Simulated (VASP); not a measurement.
Wanted: the native input for a VASP 6.6.1 run.

```yaml
Task: single point
Functional: revPBE
Dispersion: D4
Potentials_or_basis: VASP PAW PBE potentials, release 64 (Zn, S)
Cutoff: 500 eV
k_mesh: 8 × 8 × 4
Occupations: gaussian, width 0.05 eV
Spin: no spin polarisation
Dipole_correction: no
Further_INCAR_settings: ALGO = Normal; EDIFF = 1e-06; NBANDS = 26
```

The structure of ZnS lies in POSCAR:

```
ZnS
1.0
    3.8086181856      0.0000000000      0.0000000000
   -1.9043090928      3.2983601021      0.0000000000
    0.0000000000      0.0000000000      6.2504902339
Zn S
2 2
Direct
    0.3333333333      0.6666666667      0.0054009070
    0.6666666667      0.3333333333      0.5054009070
    0.3333333333      0.6666666667      0.3795990930
    0.6666666667      0.3333333333      0.8795990930
```

One way to write it, as run:

INCAR

```
SYSTEM = ZnS
PREC     = Accurate       ! precision mode
ENCUT    = 500            ! plane-wave cutoff, eV
EDIFF    = 1E-6           ! SCF threshold, eV
ISMEAR   = 0              ! smearing method
SIGMA    = 0.05           ! smearing width, eV
LREAL    = .False.        ! projectors in reciprocal space
LASPH    = .True.         ! aspherical terms in the spheres
NELM     = 120            ! most SCF steps
ALGO     = Normal         ! electronic algorithm
ISIF     = 2              ! what is computed and relaxed
LWAVE    = .False.        ! write WAVECAR
LCHARG   = .False.        ! write CHGCAR
GGA      = RE             ! functional
IVDW     = 13             ! dispersion correction
NBANDS   = 26             ! bands
GGA_COMPAT= .False.
```

KPOINTS

```
Automatic mesh
0
Gamma
  8 8 4
  0 0 0
```

Potentials or basis: VASP PAW PBE potentials, release 64 (Zn, S).

Launch:

```sh
$ cat potpaw_PBE.64/Zn/POTCAR potpaw_PBE.64/S/POTCAR > POTCAR
$ mpirun -np 1 vasp_std > vasp.out
```

It gave:

The pressure is -1.3 GPa, the largest force is 0.007 eV/Å and the band gap on the k mesh is 2.33 eV. The dispersion energy per atom is -0.558 eV.

Caveat: the PAW data sets were made with another functional, which shifts forces and pressure a little.

Wall time 85 s on 1 thread of Intel Xeon 8259CL (shared host), peak memory 0.21 GiB.
